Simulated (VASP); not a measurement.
Write the native input for VASP 6.6.1 that does the following.

- Task: single point
- Functional: LDA
- Potentials or basis: VASP PAW LDA potentials, release 64 (In_d, As)
- Cutoff: 500 eV
- k mesh: 13 × 13 × 13
- Occupations: fermi-dirac, width 0.1 eV
- Spin: no spin polarisation
- Dipole correction: no
- Further INCAR settings: ALGO = Normal; EDIFF = 1e-06; NBANDS = 16

The structure of InAs (rocksalt type) lies in POSCAR:

```
InAs
1.0
    0.0000000000      2.8012103332      2.8012103332
    2.8012103332      0.0000000000      2.8012103332
    2.8012103332      2.8012103332      0.0000000000
In As
1 1
Direct
    0.0000000000      0.0000000000      0.0000000000
    0.5000000000      0.5000000000      0.5000000000
```

The input as run:

INCAR

```
SYSTEM = InAs
PREC = Accurate
ENCUT = 500
EDIFF = 1E-6
ISMEAR = -1
SIGMA = 0.1
LREAL = .False.
LASPH = .True.
NELM = 120
ALGO = Normal
ISIF = 2
LWAVE = .False.
LCHARG = .False.
NBANDS = 16
GGA_COMPAT = .False.
```

KPOINTS

```
Automatic mesh
0
Gamma
  13 13 13
  0 0 0
```

Potentials or basis: VASP PAW LDA potentials, release 64 (In_d, As).

Command:

```console
$ cat potpaw_LDA.64/In_d/POTCAR potpaw_LDA.64/As/POTCAR > POTCAR
$ mpirun -np 1 vasp_std > vasp.out
```

It gave:

```yaml
Pressure: 0.2 GPa
Band_gap_on_the_k_mesh: zero (bands 9 and 10 overlap by 2.87 eV)
```

Caveat: spin-orbit coupling is left out, which moves the levels of the heavy elements.

Wall time 85 s on 1 thread of Intel Xeon 8259CL, with other jobs on the host, peak memory 0.19 GiB.
